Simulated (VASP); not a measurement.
Wanted: the native input for a VASP 6.6.1 run.

```yaml
Task: electric field gradients
Functional: PBE
Potentials_or_basis: VASP PAW PBE potentials, release 64 (W_sv)
Cutoff: 400 eV
k_mesh: 14 × 14 × 14
Occupations: fermi-dirac, width 0.08 eV
Spin: no spin polarisation
Dipole_correction: no
Further_INCAR_settings: ALGO = Normal; EDIFF = 1e-08; NBANDS = 13
```

The structure of W lies in POSCAR:

```
W
1.0
   -1.5804098261      1.5804098261      1.5923524697
    1.5804098261     -1.5804098261      1.5923524697
    1.6042951132      1.6042951132     -1.5923524697
W
1
Direct
    0.0000000000      0.0000000000      0.0000000000
```

This cell differs from its parent crystal: xy shear strain of +1.5 %.

These files were run (other wordings do the same):

INCAR

```
ALGO     = Normal         # electronic algorithm
EDIFF    = 1E-8           # SCF threshold, eV
ENCUT    = 400            # plane-wave cutoff, eV
GGA      = PE             # functional
GGA_COMPAT= F            
ISIF     = 2              # what is computed and relaxed
ISMEAR   = -1             # smearing method
LASPH    = T              # aspherical terms in the spheres
LCHARG   = F              # write CHGCAR
LEFG     = T            
LREAL    = F              # projectors in reciprocal space
LWAVE    = F              # write WAVECAR
NBANDS   = 13             # bands
NELM     = 120            # most SCF steps
PREC     = Accurate       # precision mode
SIGMA    = 0.08           # smearing width, eV
```

KPOINTS

```
k-points
0
Gamma
  14 14 14
```

Potentials or basis: VASP PAW PBE potentials, release 64 (W_sv).

Run with:

```sh
$ cat potpaw_PBE.64/W_sv/POTCAR > POTCAR
$ mpirun -np 1 vasp_std > vasp.out
```

It gave:

The pressure is 0.5 GPa. The band gap on the k mesh is zero (bands 7 and 8 overlap by 5.96 eV). The largest electric field gradient by atom is W +3.3 V/Å².

Caveat: the cell differs from its parent crystal (xy shear strain of +1.5 %); without QUAD_EFG the Cq values of the log hold for a quadrupole moment of 1 mb, not for the nuclei; spin-orbit coupling is left out, which moves the levels of the heavy elements.

It took 45 s on 1 thread of Intel Xeon 8481C, on a shared host, peak memory 0.17 GiB.
